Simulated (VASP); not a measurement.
# Al (Fm-3m) in VASP: further runs

The runs below take Al through elastic constants, with LDA, PBE.

Program: VASP 6.6.1. These are calculated values, not measurements. Logs are shortened: lines on timing, memory, paths and dates and some standing lists are left out, and cuts for length are marked.

## 1. The cell of the first run

The structure is cubic, space group Fm-3m (No. 225). Conventional cell: a = 4.050 Å, b = 4.050 Å, c = 4.050 Å, α = 90.00°, β = 90.00°, γ = 90.00°. Al (site symmetry m-3m) has 12 Al at 2.86 Å within 3.8 Å.

## 2. Elastic constants, LDA

INCAR reads:

```
PREC = Accurate ; ENCUT = 600
EDIFF = 1E-8 ; ISMEAR = -1
SIGMA = 0.05 ; LREAL = F
LASPH = T ; NELM = 80
ALGO = Fast ; ISIF = 3
LWAVE = F ; LCHARG = F
GGA = CA ; IBRION = 6
NFREE = 2 ; POTIM = 0.015
NSW = 1
```

KPOINTS reads:

```
regular mesh
0
Gamma
  9 9 9
```

POSCAR reads:

```
Al
1.0
    0.0000000000      2.0248050000      2.0248050000
    2.0248050000      0.0000000000      2.0248050000
    2.0248050000      2.0248050000      0.0000000000
Al
1
Direct
    0.0000000000      0.0000000000      0.0000000000
```

Potentials or basis: VASP PAW LDA potentials, release 64 (Al).

Command:

```console
$ cat potpaw_LDA.64/Al/POTCAR > POTCAR
$ mpirun -np 1 vasp_std > vasp.out
```

OUTCAR:

```text
PREC = Accurate
   ENCUT = 600
   EDIFF = 1E-8
   ISMEAR = -1
   LREAL = F
   LASPH = T
   NELM = 80
   ISIF = 3
   GGA = CA
   IBRION = 6
   NFREE = 2
   POTIM = 0.015
   NSW = 1

 ion  position               nearest neighbor table
   1  0.000  0.000  0.000-

  LATTYP: Found a face centered cubic cell.
 ALAT       =     4.0496100000

  Lattice vectors:

 A1 = (   0.0000000000,   2.0248050000,   2.0248050000)
 A2 = (   2.0248050000,   0.0000000000,   2.0248050000)
 A3 = (   2.0248050000,   2.0248050000,   0.0000000000)

Analysis of symmetry for initial positions (statically):
=====================================================================
 Subroutine PRICEL returns:
 Original cell was already a primitive cell.

 Routine SETGRP: Setting up the symmetry group for a
 face centered cubic supercell.

 Subroutine GETGRP returns: Found 48 space group operations
[... 9 lines left out ...]

 Routine SETGRP: Setting up the symmetry group for a
 face centered cubic supercell.

 Subroutine GETGRP returns: Found 48 space group operations
 (whereof 48 operations were pure point group operations)
 out of a pool of 48 trial point group operations.

The dynamic configuration has the point symmetry O_h .

 Subroutine INISYM returns: Found 48 space group operations
 (whereof 48 operations are pure point group operations),
 and found     1 'primitive' translations

----------------------------------------------------------------------------------------

                                     Primitive cell

  volume of cell :      16.6027

  direct lattice vectors                    reciprocal lattice vectors
     0.000000000  2.024805000  2.024805000    -0.246937359  0.246937359  0.246937359
     2.024805000  0.000000000  2.024805000     0.246937359 -0.246937359  0.246937359
     2.024805000  2.024805000  0.000000000     0.246937359  0.246937359 -0.246937359

  length of vectors
     2.863506692  2.863506692  2.863506692     0.427708053  0.427708053  0.427708053

  position of ions in fractional coordinates (direct lattice)
     0.000000000  0.000000000  0.000000000

  ion indices of the primitive-cell ions
   primitive index   ion index
                 1           1

----------------------------------------------------------------------------------------

 KPOINTS: regular mesh

Automatic generation of k-mesh.
 Grid dimensions read from file:
 generate k-points for:    9    9    9

 Generating k-lattice:

  Cartesian coordinates                     Fractional coordinates (reciprocal lattice)
    -0.027437484  0.027437484  0.027437484     0.111111111  0.000000000  0.000000000
     0.027437484 -0.027437484  0.027437484     0.000000000  0.111111111  0.000000000
     0.027437484  0.027437484 -0.027437484     0.000000000  0.000000000  0.111111111

  Length of vectors
     0.047523117  0.047523117  0.047523117

  Shift w.r.t. Gamma in fractional coordinates (k-lattice)
     0.000000000  0.000000000  0.000000000

 Subroutine IBZKPT returns following result:
 ===========================================

 Found     35 irreducible k-points:

 Following reciprocal coordinates:
            Coordinates               Weight
  0.000000  0.000000  0.000000      1.000000
  0.111111  0.000000  0.000000      8.000000
[... 68 lines left out ...]
   AEXX    =    0.0000 exact exchange contribution
   IVDW    =     0    specifies the selected vdW correction
   LEPSILON=     F    determine dielectric tensor
   LRPA    =     F    only Hartree local field effects (RPA)
 finite differences with symmetry
 non-spin polarized calculation
 RMM-DIIS sequential band-by-band and
  energy-cutoff  :      600.00
  volume of cell :       16.60
 maximum number of plane-waves:       562
   NGX = 11   NGY = 11   NGZ = 11

--------------------------------------- Ionic step        1  -------------------------------------------

 number of electron       3.0000000 magnetization

 Free energy of the ion-electron system (eV)
  ---------------------------------------------------
  ext. energy  EPLUGINS =         0.00000000
  ---------------------------------------------------
  free energy    TOTEN  =        -4.15531160 eV

  energy without entropy =       -4.15037617  energy(sigma->0) =       -4.15284389

------------------------ aborting loop because EDIFF is reached ----------------------------------------

  FORCE on cell =-STRESS in cart. coord.  units (eV):
  Direction    XX          YY          ZZ          XY          YZ          ZX
  --------------------------------------------------------------------------------------
  -------------------------------------------------------------------------------------
  Total       -0.3513197     -0.3513197     -0.3513197     -0.0000000      0.0000000     -0.0000000
  in kB      -33.9026333    -33.9026333    -33.9026333     -0.0000000      0.0000000     -0.0000000
  external PRESSURE =     -33.9026333 kB  Pullay stress =       0.0000000 kB
[... 86 lines left out ...]
  FREE ENERGIE OF THE ION-ELECTRON SYSTEM (eV)
  ---------------------------------------------------
  free  energy   TOTEN  =        -4.1596639651 eV

  energy  without entropy=       -4.1551690435  energy(sigma->0) =       -4.15741650

[... ionic steps 4 to 12 ...]

--------------------------------------- Ionic step       13  -------------------------------------------

 number of electron       3.0000000 magnetization

------------------------ aborting loop because EDIFF is reached ----------------------------------------
[... 65 lines left out ...]
--------------------------------------- Ionic step       15  -------------------------------------------

 number of electron       3.0000000 magnetization

 Free energy of the ion-electron system (eV)
  ---------------------------------------------------
  ext. energy  EPLUGINS =         0.00000000
  ---------------------------------------------------
  free energy    TOTEN  =        -4.15531150 eV

  energy without entropy =       -4.15037606  energy(sigma->0) =       -4.15284378

 E-fermi :   7.7014     XC(G=0): -10.3203

 val. band max:        7.5830180951   @ k =   0.4444   0.4444   0.0000
 cond. band min:       7.7380975224   @ k =  -0.4444   0.3333   0.1111
 fundamental gap:      0.1550794273
 Fermi energy:         7.7013646767

 k-point     1 :       0.0000    0.0000    0.0000
  band No.  band energies     occupation
      1      -3.3299      2.00000
      2      20.2655      0.00000
      3      20.2656      0.00000
      4      20.2659      0.00000
      5      21.5376      0.00000
[... 177 lines left out ...]
 k-point    24 :       0.4444    0.4444    0.0000
  band No.  band energies     occupation
      1       3.5679      2.00000
      2       7.5830      1.82854
      3      13.1355      0.00000
      4      13.3265      0.00000
      5      13.3265      0.00000

 [... further k-points ...]
[... 5 lines left out ...]
  --------------------------------------------------------------------------------------
  -------------------------------------------------------------------------------------
  Total       -0.3513732     -0.3513732     -0.3513732     -0.0000000      0.0000000      0.0000000
  in kB      -33.9077964    -33.9077964    -33.9077964     -0.0000000      0.0000000      0.0000000
  external PRESSURE =     -33.9077964 kB  Pullay stress =       0.0000000 kB
[... 16 lines left out ...]
  FREE ENERGIE OF THE ION-ELECTRON SYSTEM (eV)
  ---------------------------------------------------
  free  energy   TOTEN  =        -4.1553114980 eV

  energy  without entropy=       -4.1503760604  energy(sigma->0) =       -4.15284378

 INTERNAL STRAIN TENSORS FROM STRAINED CELLS
 ============================================

 INTERNAL STRAIN TENSOR FOR ION    1 for displacements in x,y,z  (eV/Angst):
          X           Y           Z          XY          YZ          ZX
  --------------------------------------------------------------------------------
  x     0.00000     0.00000     0.00000     0.00000    -0.00000    -0.00000
  y     0.00000     0.00000     0.00000     0.00000     0.00000     0.00000
  z     0.00000    -0.00000     0.00000    -0.00000     0.00000    -0.00000

 INTERNAL STRAIN TENSORS FROM DISPLACED ATOMS
 ============================================

 INTERNAL STRAIN TENSOR FOR ION    1 for displacements in x,y,z  (eV/Angst):
          X           Y           Z          XY          YZ          ZX
  --------------------------------------------------------------------------------
  x     0.00000     0.00000     0.00000     0.00000     0.00000     0.00000
  y     0.00000     0.00000     0.00000     0.00000     0.00000     0.00000
  z     0.00000     0.00000     0.00000     0.00000     0.00000     0.00000

 Eigenvectors and eigenvalues of the dynamical matrix
 ----------------------------------------------------

   1 f/i=    0.000000 THz     0.000000 2PiTHz    0.000000 cm-1     0.000000 meV
             X         Y         Z           dx          dy          dz
      0.000000  0.000000  0.000000    -0.483098    0.875566    0.000000

   2 f/i=    0.000000 THz     0.000000 2PiTHz    0.000000 cm-1     0.000000 meV
             X         Y         Z           dx          dy          dz
      0.000000  0.000000  0.000000    -0.875566   -0.483098    0.000000

   3 f/i=    0.000000 THz     0.000000 2PiTHz    0.000000 cm-1     0.000000 meV
             X         Y         Z           dx          dy          dz
      0.000000  0.000000  0.000000     0.000000    0.000000    1.000000

--------------------------------------------------------------------------------------------------------

 ELASTIC MODULI CONTR FROM IONIC RELAXATION (kBar)
 Direction    XX          YY          ZZ          XY          YZ          ZX
 --------------------------------------------------------------------------------
 XX           0.0000      0.0000      0.0000      0.0000      0.0000      0.0000
 YY           0.0000      0.0000      0.0000      0.0000      0.0000      0.0000
 ZZ           0.0000      0.0000      0.0000      0.0000      0.0000      0.0000
 XY           0.0000      0.0000      0.0000      0.0000      0.0000      0.0000
 YZ           0.0000      0.0000      0.0000      0.0000      0.0000      0.0000
 ZX           0.0000      0.0000      0.0000      0.0000      0.0000      0.0000
 --------------------------------------------------------------------------------

 TOTAL ELASTIC MODULI (kBar)
 Direction    XX          YY          ZZ          XY          YZ          ZX
 --------------------------------------------------------------------------------
 XX         879.6832    648.0309    648.0309      0.0000     -0.0000     -0.0000
 YY         648.0309    879.6832    648.0309      0.0000      0.0000     -0.0000
 ZZ         648.0309    648.0309    879.6832      0.0000      0.0000     -0.0000
 XY           0.0000      0.0000      0.0000   -403.6530      0.0000      0.0000
 YZ          -0.0000      0.0000      0.0000      0.0000   -403.6530      0.0000
 ZX          -0.0000     -0.0000     -0.0000      0.0000      0.0000   -403.6530
 --------------------------------------------------------------------------------
```

Wall time 56 s (1 thread of Intel Xeon 6975P-C, shared host); peak memory 0.16 GiB.

What came out:

- Elastic constants C11, C12, C44: 85, 61, -40 GPa
- Voigt bulk modulus: 69 GPa

Elastic tensor in Voigt notation (GPa, in the Cartesian axes of the cell as first typed):
```
 85  61  61   0   0   0
 61  85  61   0   0   0
 61  61  85   0   0   0
  0   0   0 -40   0   0
  0   0   0   0 -40   0
  0   0   0   0   0 -40
```

Clamped-ion elastic tensor (GPa):
```
 85  61  61   0   0   0
 61  85  61   0   0   0
 61  61  85   0   0   0
  0   0   0 -40   0   0
  0   0   0   0 -40   0
  0   0   0   0   0 -40
```

Note on the elastic constants: the cell is under a tension of 3.4 GPa (a pressure of −3.4 GPa), the mean of the first three numbers on the first "in kB" line of OUTCAR. By the convention of its IBRION = 6 tables, VASP leaves the pressure out of the nine constants of the upper-left block (C11, C12, …, C33). The slopes of stress against strain, which give the moduli and decide stability, include it. So 3.4 GPa was taken from those nine, and the others, such as C44, are unchanged. That makes C11 85 GPa in place of 88, and the Voigt bulk modulus 69 GPa in place of 73. The table in the OUTCAR excerpt is as VASP printed it.

Caveat: the cell is under stress, which shifts elastic constants; the elastic tensor has a negative eigenvalue, so either the cell is unstable as it stands or the mesh is too thin.

## 3. Elastic constants, PBE

INCAR reads:

```
SYSTEM = Al
PREC = Accurate
ENCUT = 600
EDIFF = 1E-8
ISMEAR = -1
SIGMA = 0.05
LREAL = .FALSE.
LASPH = .TRUE.
NELM = 80
ALGO = Fast
ISIF = 3
LWAVE = .FALSE.
LCHARG = .FALSE.
GGA = PE
IBRION = 6
NFREE = 2
POTIM = 0.015
NSW = 1
```

KPOINTS reads:

```
regular mesh
0
G
  9 9 9
  0 0 0
```

POSCAR is that of step 2.

Potentials or basis: VASP PAW PBE potentials, release 64 (Al).

Command:

```console
$ cat potpaw_PBE.64/Al/POTCAR > POTCAR
$ mpirun -np 1 vasp_std > vasp.out
```

Run time: 70 s. Hardware: 1 thread of Intel Xeon 6975P-C, shared host; peak memory 0.17 GiB.

The run converged. Its results:

```
Elastic constants C11, C12, C44 : 91, 70, -46 GPa
Voigt bulk modulus              : 77 GPa
```

Elastic tensor in Voigt notation (GPa, in the Cartesian axes of the cell as first typed):
```
 91  70  70   0   0   0
 70  91  70   0   0   0
 70  70  91   0   0   0
  0   0   0 -46   0   0
  0   0   0   0 -46   0
  0   0   0   0   0 -46
```

Clamped-ion elastic tensor (GPa):
```
 91  70  70   0   0   0
 70  91  70   0   0   0
 70  70  91   0   0   0
  0   0   0 -46   0   0
  0   0   0   0 -46   0
  0   0   0   0   0 -46
```

Caveat: the elastic tensor has a negative eigenvalue, so either the cell is unstable as it stands or the mesh is too thin.
